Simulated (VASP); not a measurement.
# InP (Imm2) in VASP: a series of runs, part 3 of 3

VASP 6.6.1.

### Step 6. Single point, LDA (strain +0.0350 x Voigt [0, 0, 0, 0, 1, 0])

Contents of INCAR:

```
SYSTEM = InP
PREC = Accurate
ENCUT = 500
EDIFF = 1E-6
ISMEAR = 0
SIGMA = 0.05
LREAL = .FALSE.
LASPH = .TRUE.
NELM = 120
ALGO = Normal
ISIF = 2
LWAVE = .FALSE.
LCHARG = .TRUE.
LELF = .TRUE.
LVHAR = .TRUE.
NBANDS = 16
GGA_COMPAT = .FALSE.
```

Contents of KPOINTS:

```
regular mesh
0
G
  4 4 4
  0 0 0
```

Contents of POSCAR:

```
InP
1.0
    0.0512837500      2.9305000000      2.9305000000
    2.9817837500      0.0000000000      2.9817837500
    2.9305000000      2.9305000000      0.0512837500
In P
1 1
Direct
    0.0000000000      0.0000000000      0.0000000000
    0.7500000000      0.7500000000      0.7500000000
```

Potentials or basis: VASP PAW LDA potentials, release 64 (In_d, P).

Started as:

```console
> cat potpaw_LDA.64/In_d/POTCAR potpaw_LDA.64/P/POTCAR > POTCAR
> mpirun -np 1 vasp_std > vasp.out
```

OUTCAR:

```text
SYSTEM = InP
   PREC = Accurate
   ENCUT = 500
   EDIFF = 1E-6
   ISMEAR = 0
   LREAL = .FALSE.
   LASPH = .TRUE.
   NELM = 120
   ISIF = 2

 ion  position               nearest neighbor table
   1  0.000  0.000  0.000-   2 2.51   2 2.51   2 2.57   2 2.57
   2  0.750  0.750  0.750-   1 2.51   1 2.51   1 2.57   1 2.57

  LATTYP: Found a body centered orthorhombic cell.
 ALAT       =     4.0718266698
 B/A-ratio  =     1.0356234097
 C/A-ratio  =     1.4394031169

  Lattice vectors:

 A1 = (   0.0512837500,  -2.9305000000,   2.9305000000)
 A2 = (  -0.0512837500,  -2.9305000000,  -2.9305000000)
 A3 = (   2.9305000000,   2.9305000000,   0.0512837500)

Analysis of symmetry for initial positions (statically):
=====================================================================
 Subroutine PRICEL returns:
 Original cell was already a primitive cell.

 Routine SETGRP: Setting up the symmetry group for a
 body centered orthorhombic supercell.

 Subroutine GETGRP returns: Found  4 space group operations
 (whereof  4 operations were pure point group operations)
 out of a pool of  8 trial point group operations.

The static configuration has the point symmetry C_2v.
[... 153 lines left out ...]

 E-fermi :   5.3319     XC(G=0):  -9.6006

 val. band max:        5.1121916815   @ k =   0.0000   0.0000   0.0000
 cond. band min:       5.5383049207   @ k =   0.0000   0.0000   0.0000
 fundamental gap:      0.4261132392
 Fermi energy:         5.3319095968

 k-point     1 :       0.0000    0.0000    0.0000
  band No.  band energies     occupation
      1      -9.1913      2.00000
      2      -9.1842      2.00000
      3      -9.1730      2.00000
      4      -9.0294      2.00000
      5      -9.0287      2.00000
      6      -6.4974      2.00000
[... 319 lines left out ...]
      3      -9.0824      2.00000
      4      -9.0624      2.00000
      5      -8.9931      2.00000
      6      -4.0688      2.00000
[... 8 lines left out ...]
     15      15.8312      0.00000
     16      16.7831      0.00000

------------------------ aborting loop because EDIFF is reached ----------------------------------------

  FORCE on cell =-STRESS in cart. coord.  units (eV):
  Direction    XX          YY          ZZ          XY          YZ          ZX
  --------------------------------------------------------------------------------------
  -------------------------------------------------------------------------------------
  Total       -0.2721280     -0.2848306     -0.2721280      0.0000000      0.0000000     -0.7365793
  in kB       -8.6648632     -9.0693288     -8.6648632      0.0000000      0.0000000    -23.4535140
  external PRESSURE =      -8.7996851 kB  Pullay stress =       0.0000000 kB

 VOLUME and BASIS-vectors are now :
 -----------------------------------------------------------------------------
  energy-cutoff  :      500.00
  volume of cell :       50.32
      direct lattice vectors                 reciprocal lattice vectors
     0.051283750  2.930500000  2.930500000    -0.173658370  0.170619348  0.173658370
     2.981783750  0.000000000  2.981783750     0.167684863 -0.170619348  0.167684863
     2.930500000  2.930500000  0.051283750     0.173658370  0.170619348 -0.173658370

 POSITION                                       TOTAL-FORCE (eV/Angst)
 -----------------------------------------------------------------------------------
      0.00000      0.00000      0.00000         0.000000     -0.260268      0.000000
      4.47268      4.39575      4.47268        -0.000000      0.260268     -0.000000
 -----------------------------------------------------------------------------------
    total drift:                                0.000001     -0.000156      0.000001

  FREE ENERGIE OF THE ION-ELECTRON SYSTEM (eV)
  ---------------------------------------------------
  free  energy   TOTEN  =        -9.5363298919 eV

  energy  without entropy=       -9.5363298919  energy(sigma->0) =       -9.53632989
```

stdout:

```text
POSCAR found type information on POSCAR InP
 POSCAR found :  2 types and       2 ions
 scaLAPACK will be used
 LDA part: xc-table for (Slater(with rela. corr.)+CA(PZ))
 , standard interpolation
 POSCAR, INCAR and KPOINTS ok, starting setup
 FFT: planning ... GRIDC
 FFT: planning ... GRID_SOFT
 FFT: planning ... GRID
 WAVECAR not read
 entering main loop
```

Run time: 8.9 s. Hardware: 1 thread of Intel Xeon 6975P-C (Granite Rapids), shared host; peak memory 0.15 GiB.

Results:

```
Free energy            : -9.5363 eV
Pressure               : -0.9 GPa
Largest force          : 0.260 eV/Å
Band gap on the k mesh : 0.43 eV, direct
```

Forces on the atoms (eV/Å):
```
In   0.000 -0.260  0.000
P    0.000  0.260  0.000
```

Caveat: the k points lie up to 0.47 Å⁻¹ apart; the cell differs from its parent crystal (strain +0.0350 x Voigt [0, 0, 0, 0, 1, 0]); spin-orbit coupling is left out, which moves the levels of the heavy elements.

### Step 7. The runs side by side

```csv
cell,gap on the mesh (eV),pressure (GPa),largest force (eV/Å)
"a = 4.145, b = 4.061 Å, angles 60.7, 61.3, 60.7°, 2 atoms",0.41,-0.8,0.30
"a = 4.145, b = 4.207 Å, angles 59.5, 59.0, 59.5°, 2 atoms",0.44,-0.9,0.22
"a = 4.144, b = 4.103 Å, angles 60.3, 60.7, 60.3°, 2 atoms",0.46,-1.0,0.15
"a = 4.144, b = 4.165 Å, angles 59.8, 59.7, 59.8°, 2 atoms",0.47,-1.0,0.07
"a = 4.145, b = 4.217 Å, angles 59.4, 58.8, 59.4°, 2 atoms",0.43,-0.9,0.26
```

Alike in all rows: task single point; level LDA; potentials or basis VASP PAW LDA potentials, release 64 (In_d, P); no spin polarisation; k mesh 4 × 4 × 4; cutoff (eV) 500; smearing gaussian 0.05 eV.

Caveats: all runs use coarse meshes; spin-orbit coupling is left out, which moves the levels of the heavy elements.

Absolute energies hang on the potentials; compare differences alone.
